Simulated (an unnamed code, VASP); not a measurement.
**In2BiSb: VASP beside the unnamed code**

```xyz
4
Lattice="4.7129 0.0000 0.0000 0.0000 4.7129 0.0000 0.0000 0.0000 6.6420" Properties=species:S:1:pos:R:3 pbc="T T T"
Sb    0.0000    0.0000    0.0000
In    0.0000    2.3565    5.0254
In    2.3565    0.0000    1.6166
Bi    2.3565    2.3565    3.3210
```

Alike in both runs: task single point; functional PBE; k mesh 6 × 6 × 4; occupations fermi-dirac, width 0.02 eV; no spin polarisation.

```csv
,VASP,unnamed code
version,VASP 6.6.1,unnamed code
potentials or method,"VASP PAW PBE potentials, release 64 (Sb, In_d, Bi_d)","plane waves, PAW"
plane-wave cutoff (eV),520,420
valence electrons in the cell,46,56
```

```tsv
	VASP	unnamed code	unnamed code less VASP
pressure (GPa)	1.4	1.4	+0.03
rms of the force components (eV/Å)	0.009	0.008	-0.0007
```

The functional is the same, so the differences come from potentials, cutoffs and numerics. VASP's potentials hold 46 valence electrons a cell and the unnamed code's 56, so a difference there can come from the potentials and not from the codes.

Spin-orbit coupling is off throughout.

Run times:

- unnamed code: 19 s of wall time on 2 threads of an Arm Neoverse V1, started by `dft run input.yaml --threads 2 --pin off --max-ram 2211MiB --backend cpu --events-out ev --progress --plain --runs-dir out`.

Each time is that of a single run on a shared host, so it is rough. A time includes anything else that the run computed. The unnamed code was a development build.
